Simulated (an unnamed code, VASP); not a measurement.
**One calculation of Ta, two programs**

INCAR

```
SYSTEM = Ta
PREC = Accurate ; ENCUT = 520
EDIFF = 1E-8 ; ISMEAR = -1
SIGMA = 0.08 ; LREAL = .False.
LASPH = .True. ; NELM = 80
ALGO = Normal ; ISIF = 2
LWAVE = .False. ; LCHARG = .False.
GGA = PS ; LEFG = .True.
NBANDS = 12
```

File KPOINTS:

```
Automatic mesh
0
Gamma
  17 17 17
  0 0 0
```

The input POSCAR:

```
Ta
1.0
   -1.7008184000      1.6512800000      1.6512800000
    1.6512800000     -1.7008184000      1.6512800000
    1.6512800000      1.6512800000     -1.7008184000
Ta
1
Direct
    0.0000000000      0.0000000000      0.0000000000
```

Input for the unnamed code:

```yaml
crystal:
  lattice:
    - [-1.7008184, 1.65128, 1.65128]
    - [1.65128, -1.7008184, 1.65128]
    - [1.65128, 1.65128, -1.7008184]
  atoms:
    - { symbol: Ta, position: [0.0, 0.0, 0.0] }
kpoints:
  mp_grid: { grid: [17, 17, 17] }
scf:
  occupations: { method: fermi_dirac, width: 0.08 }
hamiltonian:
  xc: pbesol
  pseudopotentials: { kind: paw }
output:
  forces: true
  stress: true
  eigenvalues: true
  efg: { contact_densities: true }
```

Change from the starting cell: equal xy, yz and zx shear strains of -3 %, PAW files.

Alike in both runs: task electric field gradients; functional PBEsol; k mesh 17 × 17 × 17; occupations fermi-dirac, width 0.08 eV; no spin polarisation.

|  | VASP | unnamed code |
| --- | --- | --- |
| version | VASP 6.6.1 | unnamed code |
| potentials or method | VASP PAW PBE potentials, release 64 (Ta_pv) | PAW with the unnamed code's default frozen-core files, scalar-relativistic |
| plane-wave cutoff (eV) | 520 | 420 |
| valence electrons in the cell | 11 | 13 |

|  | VASP | unnamed code | unnamed code less VASP |
| --- | --- | --- | --- |
| pressure (GPa) | -3.3 | -3.4 | -0.16 |
| traceless stress, the component that is largest in VASP (GPa) | 2.04 | 2.02 | -0.019 |
| size of Vzz on the site where it differs most (V/Å²) | 53.6 | 45.3 | -8.28 |

VASP's potentials were made for PBE, not for PBEsol. VASP's potentials hold 11 valence electrons a cell and the unnamed code's 13, so a difference there can come from the potentials and not from the codes.

Spin-orbit coupling is off throughout.

Cost of the runs:

|  | unnamed code | VASP |
| --- | --- | --- |
| wall time | 7 s | not given |
| run on | 1 thread | 1 core |
| processor | Arm Neoverse V1 | Intel Xeon Platinum 8259CL (Skylake/Cascade Lake) |
| launch command | `dft run input.yaml --threads 1 --pin off --max-ram 3072MiB --backend cpu --events-out ev --progress --plain --runs-dir out` | `mpirun -np 1 vasp_std > vasp.out` |

Each time is that of a single run on a shared host, so it is rough. A run may also have computed things that aren't shown. The unnamed code was a development build.
